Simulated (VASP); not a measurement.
# Re (Fm-3m) in VASP: single point with LDA

Aim: the single point of Re with LDA.

Everything below comes from runs of VASP 6.6.1. Logs are shortened: lines on timing, memory, paths and dates and some standing lists are left out, and cuts for length are marked.

### Step 1. The cell of the first run

Symmetry: Fm-3m, No. 225, cubic system. Conventional cell: a = 3.863 Å, b = 3.863 Å, c = 3.863 Å, α = 90.00°, β = 90.00°, γ = 90.00°. Within 3.6 Å of Re (site symmetry m-3m) lie 12 Re at 2.73 Å.

This isn't the form of Re at room conditions, which is hcp.

### Step 2. Single point, LDA, non-collinear spin, zero start, spin-orbit coupling

INCAR

```
SYSTEM = Re
ALGO = Normal ; EDIFF = 1E-6
ENCUT = 520 ; GGA = CA
GGA_COMPAT = .FALSE. ; ISIF = 2
ISMEAR = -1 ; LASPH = .TRUE.
LCHARG = .FALSE. ; LMAXMIX = 4
LORBIT = 11 ; LORBMOM = .TRUE.
LREAL = .FALSE. ; LSORBIT = .TRUE.
LWAVE = .FALSE. ; MAGMOM = 0 0 0
NBANDS = 18 ; NELM = 150
PREC = Accurate ; SIGMA = 0.05
```

KPOINTS

```
k-points
0
G
  18 18 18
  0 0 0
```

POSCAR

```
Re
1.0
    0.0000000000      1.9313884284      1.9313884284
    1.9313884284      0.0000000000      1.9313884284
    1.9313884284      1.9313884284      0.0000000000
Re
1
Direct
    0.0000000000      0.0000000000      0.0000000000
```

Potentials or basis: VASP PAW LDA potentials, release 64 (Re).

Command:

```sh
$ cat potpaw_LDA.64/Re/POTCAR > POTCAR
$ mpirun -np 1 vasp_ncl > vasp.out
```

OUTCAR:

```text
SYSTEM = Re
   EDIFF = 1E-6
   ENCUT = 520
   GGA = CA
   ISIF = 2
   ISMEAR = -1
   LASPH = .TRUE.
   LORBIT = 11
   LREAL = .FALSE.
   LSORBIT = .TRUE.
   NELM = 150
   PREC = Accurate

 ion  position               nearest neighbor table
   1  0.000  0.000  0.000-

  LATTYP: Found a face centered cubic cell.
 ALAT       =     3.8627768568

  Lattice vectors:

 A1 = (   0.0000000000,   1.9313884284,   1.9313884284)
 A2 = (   1.9313884284,   0.0000000000,   1.9313884284)
 A3 = (   1.9313884284,   1.9313884284,   0.0000000000)

Analysis of symmetry for initial positions (statically):
=====================================================================
 Subroutine PRICEL returns:
 Original cell was already a primitive cell.

 Routine SETGRP: Setting up the symmetry group for a
 face centered cubic supercell.

 Subroutine GETGRP returns: Found 48 space group operations
 (whereof 48 operations were pure point group operations)
 out of a pool of 48 trial point group operations.

The static configuration has the point symmetry O_h .

Analysis of symmetry for dynamics (positions and initial velocities):
=====================================================================
 Subroutine PRICEL returns:
 Original cell was already a primitive cell.

 Routine SETGRP: Setting up the symmetry group for a
 face centered cubic supercell.

 Subroutine GETGRP returns: Found 48 space group operations
 (whereof 48 operations were pure point group operations)
 out of a pool of 48 trial point group operations.

The dynamic configuration has the point symmetry O_h .

Analysis of structural, dynamic, and magnetic symmetry:
=====================================================================
 Subroutine PRICEL returns:
 Original cell was already a primitive cell.

 Routine SETGRP: Setting up the symmetry group for a
 face centered cubic supercell.

 Subroutine GETGRP returns: Found 48 space group operations
 (whereof 48 operations were pure point group operations)
 out of a pool of 48 trial point group operations.

The overall configuration has the point symmetry O_h .

 Subroutine INISYM returns: Found 48 space group operations
 (whereof 48 operations are pure point group operations),
 and found     1 'primitive' translations

----------------------------------------------------------------------------------------

                                     Primitive cell

  volume of cell :      14.4092

  direct lattice vectors                    reciprocal lattice vectors
     0.000000000  1.931388428  1.931388428    -0.258881120  0.258881120  0.258881120
     1.931388428  0.000000000  1.931388428     0.258881120 -0.258881120  0.258881120
     1.931388428  1.931388428  0.000000000     0.258881120  0.258881120 -0.258881120

  length of vectors
     2.731395710  2.731395710  2.731395710     0.448395253  0.448395253  0.448395253

  position of ions in fractional coordinates (direct lattice)
     0.000000000  0.000000000  0.000000000

  ion indices of the primitive-cell ions
   primitive index   ion index
                 1           1

----------------------------------------------------------------------------------------

 KPOINTS: k-points

Automatic generation of k-mesh.
 Grid dimensions read from file:
 generate k-points for:   18   18   18

 Generating k-lattice:

  Cartesian coordinates                     Fractional coordinates (reciprocal lattice)
    -0.014382284  0.014382284  0.014382284     0.055555556  0.000000000  0.000000000
     0.014382284 -0.014382284  0.014382284     0.000000000  0.055555556  0.000000000
     0.014382284  0.014382284 -0.014382284     0.000000000  0.000000000  0.055555556

  Length of vectors
     0.024910847  0.024910847  0.024910847

  Shift w.r.t. Gamma in fractional coordinates (k-lattice)
     0.000000000  0.000000000  0.000000000

 Subroutine IBZKPT returns following result:
 ===========================================

 Found    195 irreducible k-points:

 Following reciprocal coordinates:
            Coordinates               Weight
  0.000000  0.000000  0.000000      1.000000
  0.055556  0.000000  0.000000      8.000000
  0.111111  0.000000  0.000000      8.000000
  0.166667  0.000000  0.000000      8.000000
  0.222222  0.000000  0.000000      8.000000
  0.277778  0.000000  0.000000      8.000000
[... 16 lines left out ...]
 -0.277778  0.055556  0.000000     24.000000
 -0.222222  0.055556  0.000000     24.000000
 [... further k-points ...]
   k-points           NKPTS =    195   k-points in BZ     NKDIM =    195   number of bands    NBANDS=     18
   number of dos      NEDOS =    301   number of ions     NIONS =      1
   total plane-waves  NPLWV =   8000
   dimension x,y,z NGX =    20 NGY =   20 NGZ =   20
   dimension x,y,z NGXF=    40 NGYF=   40 NGZF=   40
   ions per type =               1
   NGX,Y,Z   is equivalent  to a cutoff of  12.17, 12.17, 12.17 a.u.
   NGXF,Y,Z  is equivalent  to a cutoff of  24.35, 24.35, 24.35 a.u.
 SYSTEM =  Re
   PREC   = accura    normal or accurate (medium, high low for compatibility)
   ISTART =      0    job   : 0-new  1-cont  2-samecut
   ICHARG =      2    charge: 1-file 2-atom 10-const
   ISPIN  =      1    spin polarized calculation?
   LNONCOLLINEAR =      T non collinear calculations
   LSORBIT =      T    spin-orbit coupling
   LASPH  =      T    aspherical Exc in radial PAW
   ENCUT  =  520.0 eV  38.22 Ry    6.18 a.u.   5.08  5.08  5.08*2*pi/ulx,y,z
   NELM   =    150;   NELMIN=  2; NELMDL= -5     # of ELM steps
   EDIFF  = 0.1E-05   stopping-criterion for ELM
   LREAL  =      F    real-space projection
   EDIFFG = 0.1E-04   stopping-criterion for IOM
   NSW    =      0    number of steps for IOM
   IBRION =     -1    ionic relax: 0-MD 1-quasi-New 2-CG
   NFREE  =      0    steps in history (QN), initial steepest desc. (CG)
   ISIF   =      2    stress and relaxation
   ISYM   =      2    0-nonsym 1-usesym 2-fastsym
   POTIM  = 0.5000    time-step for ionic-motion
   TEBEG  =    0.0;   TEEND  =   0.0 temperature during run
   PSTRESS=    0.0 pullay stress
   NELECT =       7.0000    total number of electrons
   NUPDOWN=      -1.0000    fix difference up-down
   EMIN   =  10.00;   EMAX   =-10.00  energy-range for DOS
   EFERMI =   0.00;   METHOD = LEGACY
   ISMEAR =    -1;   SIGMA  =   0.05  broadening in eV -4-tet -1-fermi 0-gaus
   EFERMI_NEDOS =   21; number of points for ismear=-14 and -15
   IALGO  =     38    algorithm
   IMIX   =      4    mixing-type and parameters
     AMIX     =   0.40;   BMIX     =  1.00
     AMIX_MAG =   1.60;   BMIX_MAG =  1.00
  volume/ion in A,a.u.               =      14.41        97.24
  Fermi-wavevector in a.u.,A,eV,Ry     =   1.286949  2.431980 22.534470  1.656237
  Thomas-Fermi vector in A             =   2.418992
   LORBIT       =     11    0 simple, 1 ext, 2 COOP (PROOUT), +10 PAW based schemes
   GGA     = CA    functional components
   LHFCALC =     F    Hartree Fock is set to
   AEXX    =    0.0000 exact exchange contribution
   IVDW    =     0    specifies the selected vdW correction
   LEPSILON=     F    determine dielectric tensor
   LRPA    =     F    only Hartree local field effects (RPA)
  energy-cutoff  :      520.00
  volume of cell :       14.41
 maximum number of plane-waves:       794
   NGX = 11   NGY = 11   NGZ = 11

 number of electron       7.0000001 magnetization       0.0000000     -0.0000000      0.0000000

 number of electron       7.0000001 magnetization       0.0000000     -0.0000000     -0.0000000

 number of electron       7.0000001 magnetization       0.0000000      0.0000000      0.0000000

 number of electron       7.0000001 magnetization      -0.0000000     -0.0000000     -0.0000000

 Free energy of the ion-electron system (eV)
  ---------------------------------------------------
  ext. energy  EPLUGINS =         0.00000000
  ---------------------------------------------------
  free energy    TOTEN  =       -14.01723259 eV

  energy without entropy =      -14.01045573  energy(sigma->0) =      -14.01384416

 E-fermi :   8.3861     XC(G=0): -13.9556

 val. band max:        8.3758144363   @ k =   0.4444   0.3889   0.0556
 cond. band min:       8.3907520062   @ k =  -0.3333   0.2778   0.0000
 fundamental gap:      0.0149375698
 Fermi energy:         8.3861405720

 k-point     1 :       0.0000    0.0000    0.0000
  band No.  band energies     occupation
      1      -1.8148      1.00000
      2      -1.8148      1.00000
      3       6.1499      1.00000
      4       6.1499      1.00000
      5       6.1499      1.00000
      6       6.1499      1.00000
[... 10 lines left out ...]
     17      28.2467      0.00000
     18      28.2467      0.00000

 k-point     2 :       0.0556    0.0000    0.0000
  band No.  band energies     occupation
      1      -1.6674      1.00000
      2      -1.6674      1.00000
      3       6.1044      1.00000
      4       6.1044      1.00000
      5       6.2068      1.00000
      6       6.2068      1.00000
[... 10 lines left out ...]
     17      28.2586      0.00000
     18      28.3323      0.00000

 k-point     3 :       0.1111    0.0000    0.0000
  band No.  band energies     occupation
      1      -1.2422      1.00000
      2      -1.2422      1.00000
      3       5.9197      1.00000
      4       5.9197      1.00000
      5       6.3488      1.00000
      6       6.3488      1.00000
[... 412 lines left out ...]
 k-point    23 :      -0.2778    0.0556    0.0000
  band No.  band energies     occupation
      1       1.1164      1.00000
      2       1.1164      1.00000
      3       5.6720      1.00000
      4       5.6720      1.00000
      5       6.3520      1.00000
      6       6.3520      1.00000
[... 10 lines left out ...]
     17      31.2671      0.00000
     18      31.4331      0.00000

 k-point    24 :      -0.2222    0.0556    0.0000
  band No.  band energies     occupation
      1       0.5212      1.00000
      2       0.5212      1.00000
      3       5.3810      1.00000
      4       5.3810      1.00000
      5       6.5310      1.00000
      6       6.5310      1.00000
[... 10 lines left out ...]
     17      30.9880      0.00000
     18      30.9890      0.00000

 [... further k-points ...]

------------------------ aborting loop because EDIFF is reached ----------------------------------------

  FORCE on cell =-STRESS in cart. coord.  units (eV):
  Direction    XX          YY          ZZ          XY          YZ          ZX
  --------------------------------------------------------------------------------------
  -------------------------------------------------------------------------------------
  Total        0.1254320      0.1254320      0.1254320      0.0000000      0.0000000      0.0000000
  in kB       13.9469763     13.9469763     13.9469763      0.0000000      0.0000000      0.0000000
  external PRESSURE =      13.9469763 kB  Pullay stress =       0.0000000 kB

 VOLUME and BASIS-vectors are now :
 -----------------------------------------------------------------------------
  energy-cutoff  :      520.00
  volume of cell :       14.41
      direct lattice vectors                 reciprocal lattice vectors
     0.000000000  1.931388428  1.931388428    -0.258881120  0.258881120  0.258881120
     1.931388428  0.000000000  1.931388428     0.258881120 -0.258881120  0.258881120
     1.931388428  1.931388428  0.000000000     0.258881120  0.258881120 -0.258881120

 POSITION                                       TOTAL-FORCE (eV/Angst)
 -----------------------------------------------------------------------------------
      0.00000      0.00000      0.00000         0.000000      0.000000      0.000000
 -----------------------------------------------------------------------------------
    total drift:                                0.000000      0.000000      0.000000

  FREE ENERGIE OF THE ION-ELECTRON SYSTEM (eV)
  ---------------------------------------------------
  free  energy   TOTEN  =       -14.0172325872 eV

  energy  without entropy=      -14.0104557330  energy(sigma->0) =      -14.01384416

 orbital moment (x)

 # of ion     p       d       tot
 ----------------------------------------
  1         0.000  -0.000  -0.000
 ----------------------------------------
            0.000  -0.000  -0.000

 orbital moment (y)

 # of ion     p       d       tot
 ----------------------------------------
  1        -0.000  -0.000  -0.000
 ----------------------------------------
           -0.000  -0.000  -0.000

 orbital moment (z)

 # of ion     p       d       tot
 ----------------------------------------
  1         0.000   0.000   0.000
 ----------------------------------------
            0.000   0.000   0.000

 Spin-Orbit-Coupling matrix elements

 Ion:    1  E_soc:     -0.6536390
 l=   1
     0.0000000    -0.0436871    -0.0436871
    -0.0436871     0.0000000    -0.0436871
    -0.0436871    -0.0436871     0.0000000
 l=   2
     0.0000000    -0.0125102     0.0000000    -0.0125102    -0.0527426
    -0.0125102     0.0000000    -0.0395569    -0.0125102    -0.0131856
     0.0000000    -0.0395569     0.0000000    -0.0395569     0.0000000
    -0.0125102    -0.0125102    -0.0395569     0.0000000    -0.0131856
    -0.0527426    -0.0131856     0.0000000    -0.0131856     0.0000000
 l=   3
     0.0000000     0.0000000     0.0000000     0.0000000     0.0000000     0.0000000     0.0000000
     0.0000000     0.0000000     0.0000000     0.0000000     0.0000000     0.0000000     0.0000000
     0.0000000     0.0000000     0.0000000     0.0000000     0.0000000     0.0000000     0.0000000
     0.0000000     0.0000000     0.0000000     0.0000000     0.0000000     0.0000000     0.0000000
     0.0000000     0.0000000     0.0000000     0.0000000     0.0000000     0.0000000     0.0000000
     0.0000000     0.0000000     0.0000000     0.0000000     0.0000000     0.0000000     0.0000000
     0.0000000     0.0000000     0.0000000     0.0000000     0.0000000     0.0000000     0.0000000

 total charge

# of ion       s       p       d       tot
------------------------------------------
    1        0.633   0.710   4.895   6.238

 magnetization (x)

# of ion       s       p       d       tot
------------------------------------------
    1        0.000  -0.000   0.000   0.000

 magnetization (y)

# of ion       s       p       d       tot
------------------------------------------
    1        0.000  -0.000   0.000  -0.000

 magnetization (z)

# of ion       s       p       d       tot
------------------------------------------
    1        0.000   0.000   0.000   0.000
```

Run time: 46 s. Hardware: 1 thread of Intel Xeon 6975P-C (Granite Rapids), shared host; peak memory 0.19 GiB.

What came out:

```yaml
Free_energy: -14.0172 eV
Pressure: 1.4 GPa
Net_moment: 0.00 μB per cell
Valence_electrons_inside_the_program's_atomic_spheres: Re 6.24
```

Moments on the atoms (μB; x, y, z):
```
Re  0.00 0.00 0.00
```
